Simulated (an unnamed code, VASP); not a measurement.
## One calculation of TaN, two programs

File INCAR:

```
SYSTEM = TaN
PREC = Accurate
ENCUT = 600
EDIFF = 1E-6
ISMEAR = 0
SIGMA = 0.1
LREAL = .FALSE.
LASPH = .TRUE.
NELM = 120
ALGO = Normal
ISIF = 2
LWAVE = .FALSE.
LCHARG = .FALSE.
NBANDS = 36
GGA_COMPAT = .FALSE.
```

KPOINTS

```
Automatic mesh
0
G
  6 6 6
  0 0 0
```

POSCAR

```
TaN
1.0
    5.2084955000      0.0000000000      0.0000000000
   -2.6042477500      4.5106894200      0.0000000000
    0.0000000000      0.0000000000      2.9147477500
Ta N
3 3
Direct
    0.0000000000      0.0000000000      0.0000000000
    0.3333333300      0.6666666700      0.5000000000
    0.6666666700      0.3333333300      0.5000000000
    0.3923921700      0.0000000000      0.0000000000
    0.6076078300      0.6076078300      0.0000000000
    0.0000000000      0.3923921700      0.0000000000
```

Input for the unnamed code:

```yaml
crystal:
  lattice:
    - [5.2084955, 0.0, 0.0]
    - [-2.60424775, 4.51068942, 0.0]
    - [0.0, 0.0, 2.91474775]
  atoms:
    - { symbol: Ta, position: [0.0, 0.0, 0.0] }
    - { symbol: Ta, position: [0.33333333, 0.66666667, 0.5] }
    - { symbol: Ta, position: [0.66666667, 0.33333333, 0.5] }
    - { symbol: "N", position: [0.39239217, 0.0, 0.0] }
    - { symbol: "N", position: [0.60760783, 0.60760783, 0.0] }
    - { symbol: "N", position: [0.0, 0.39239217, 0.0] }
basis:
  ecutwfc: 420
kpoints:
  mp_grid: { grid: [6, 6, 6] }
hamiltonian:
  xc: lda
  pseudopotentials: { kind: paw, paw: { folder: soft_1 } }
scf:
  occupations: { method: gaussian, width: 0.1 }
output:
  forces: true
  stress: true
  eigenvalues: true
```

Alike in both runs: task single point; functional LDA; k mesh 6 × 6 × 6; occupations gaussian, width 0.1 eV; no spin polarisation.

|  | VASP | unnamed code |
| --- | --- | --- |
| version | VASP 6.6.1 | unnamed code |
| potentials or method | VASP PAW LDA potentials, release 64 (Ta_sv_GW, N), cutoff 600 eV | scalar-relativistic, plane waves, PAW |
| valence electrons in the cell | 54 | 54 |

The unnamed code gave:

- gap on the k mesh at the Fermi level (eV): none
- pressure (GPa): -11.8
- traceless stress, the component that is largest in VASP (GPa): -2.05
- rms of the force components (eV/Å): 0.009

Task: Estimate VASP's values.

Result: gap on the k mesh at the Fermi level (eV): none; pressure (GPa): -10.8; traceless stress, the component that is largest in VASP (GPa): -2.06; rms of the force components (eV/Å): 0.005.

LDA's correlation is that of Perdew and Zunger in VASP and of Perdew and Wang (1992) in the unnamed code. Atom by atom the forces differ by 0.004 eV/Å (rms over components). A gap of «none» marks a metal or a gap that the smearing closes.

Neither program's run includes spin-orbit coupling.

Run times:

- unnamed code: 2 s of wall time on 4 threads of an Arm Neoverse V1, started by `dft run input.yaml --threads 4 --pin off --max-ram 10240MiB --backend cpu --events-out ev --progress --plain --runs-dir out`.

Each time is that of a single run on a host shared with other jobs, which can slow it. A run may also have computed things that aren't shown. The unnamed code was a development build. These times show the scale of the cost.
